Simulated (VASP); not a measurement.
TaRu5, 12 atoms in the cell. The typed cell holds 12 atoms: a = 4.371 Å, b = 4.790 Å, c = 8.301 Å, α = 90.01°, β = 90.00°, γ = 90.00°. 

```yaml
Program: VASP 6.6.1
Task: single point
Functional: PBE
Potentials_or_basis: VASP PAW PBE potentials, release 64 (Ta_pv, Ru_pv)
Cutoff: 520 eV
k_mesh: 6 × 4 × 4
Occupations: gaussian, width 0.2 eV
Spin: no spin polarisation
Dipole_correction: no
Further_INCAR_settings: ALGO = Fast; EDIFF = 1e-07; NBANDS = 93
```

Potentials or basis: VASP PAW PBE potentials, release 64 (Ta_pv, Ru_pv).

The run is started by

```bash
$ cat potpaw_PBE.64/Ta_pv/POTCAR potpaw_PBE.64/Ru_pv/POTCAR > POTCAR
$ mpirun -np 1 vasp_std > vasp.out
```

Hardware: 1 thread of Intel(R) Xeon(R) 6975P-C (Granite Rapids), with other jobs on the host.

Problem. Estimate the wall time of this run.

Solution. Wall time 11 min on 1 thread of Intel(R) Xeon(R) 6975P-C (Granite Rapids) (shared host), peak memory 0.68 GiB. Counts: scf iterations 25, k points 52.
